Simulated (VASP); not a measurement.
Here is a VASP 6.6.1 calculation.

The input POSCAR:

```
GaP
1.0
   -0.0760030886      2.7311581774      2.7311581774
    2.7311581774     -0.0760030886      2.7311581774
    2.7311581774      2.7311581774     -0.0760030886
Ga P
1 1
Direct
   -0.0017104859     -0.0017104859     -0.0017104859
    0.2517104859      0.2517104859      0.2517104859
```

The input INCAR.step1:

```
SYSTEM = GaP
  PREC = Accurate
  ENCUT = 520
  ISMEAR = 0
  SIGMA = 0.01
  LREAL = .False.
  LASPH = .True.
  NELM = 100
  NBANDS = 16
  GGA = PE
  ALGO = Normal
  EDIFF = 1E-4
  LWAVE = .True.
  LCHARG = .False.
```

Contents of INCAR.step2:

```
SYSTEM = GaP
  PREC = Accurate
  ENCUT = 520
  EDIFF = 1E-6
  ISMEAR = 0
  SIGMA = 0.01
  LREAL = .False.
  LASPH = .True.
  NELM = 100
  ALGO = Normal
  ISIF = 2
  LWAVE = .False.
  LCHARG = .False.
  METAGGA = R2SCAN
  LMIXTAU = .True.
  NBANDS = 16
  ISTART = 1
```

The input KPOINTS:

```
Automatic mesh
0
Gamma
  8 8 8
  0 0 0
```

Potentials or basis: VASP PAW PBE potentials, release 64 (Ga_d, P).

The run is started by

```bash
$ cat potpaw_PBE.64/Ga_d/POTCAR potpaw_PBE.64/P/POTCAR > POTCAR
$ cp INCAR.step1 INCAR
$ mpirun -np 1 vasp_std > vasp.out
$ cp INCAR.step2 INCAR
$ mpirun -np 1 vasp_std > vasp.out
```

(1) Predict the band gap on the k mesh.

(2) What does it give for the largest force?

## Answers

(1) 1.30 eV (least direct gap 1.69 eV).

(2) 0.008 eV/Å.

Caveat: the cell differs from its parent crystal (epitaxial 111 strain +3.0%); the cell stands under tension; the PAW data sets were made with another functional, which shifts forces and pressure a little.

Time and hardware: the r2SCAN single point behind this (2 atoms in its input) took 5.4 min on one MPI rank of Intel Xeon 8259CL. The host was shared with other jobs.
